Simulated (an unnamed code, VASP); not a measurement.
**Two plane-wave programs on Fe**

```
CELL_PARAMETERS angstrom
3.22097 0.00000 0.00000
-1.61048 2.78944 0.00000
0.00000 0.00000 5.31460
ATOMIC_POSITIONS crystal
Fe 0.33333 0.66667 0.43750
Fe 0.66667 0.33333 0.93750
Fe 0.66667 0.33333 0.56250
Fe 0.33333 0.66667 0.06250
```

Alike in both runs: task relaxation of cell and atoms; functional r2SCAN; k mesh 6 × 6 × 4; occupations gaussian, width 0.1 eV; no spin polarisation.

```csv
,VASP,unnamed code
version,VASP 6.6.1,unnamed code
potentials or method,"VASP PAW PBE potentials, release 64 (Fe_sv)","scalar-relativistic, plane waves, PAW"
plane-wave cutoff (eV),760,500
valence electrons in the cell,64,64
```

VASP gave:

```
gap on the k mesh at the Fermi level, each at its own relaxed structure (eV)  : none
relaxed volume (Å³/atom)                                                      : 13.42
relaxed length of the cell vector where the two differ most in proportion (Å) : 4.860
```

Q: Which values does the unnamed code return?

A: gap on the k mesh at the Fermi level, each at its own relaxed structure (eV): none; relaxed volume (Å³/atom): 13.48; relaxed length of the cell vector where the two differ most in proportion (Å): 4.836.

VASP's potentials were made for PBE, not for r2SCAN. A gap of «none» marks a metal or a gap that the smearing closes.

The k mesh is coarse, so the values compare programs but aren't converged.
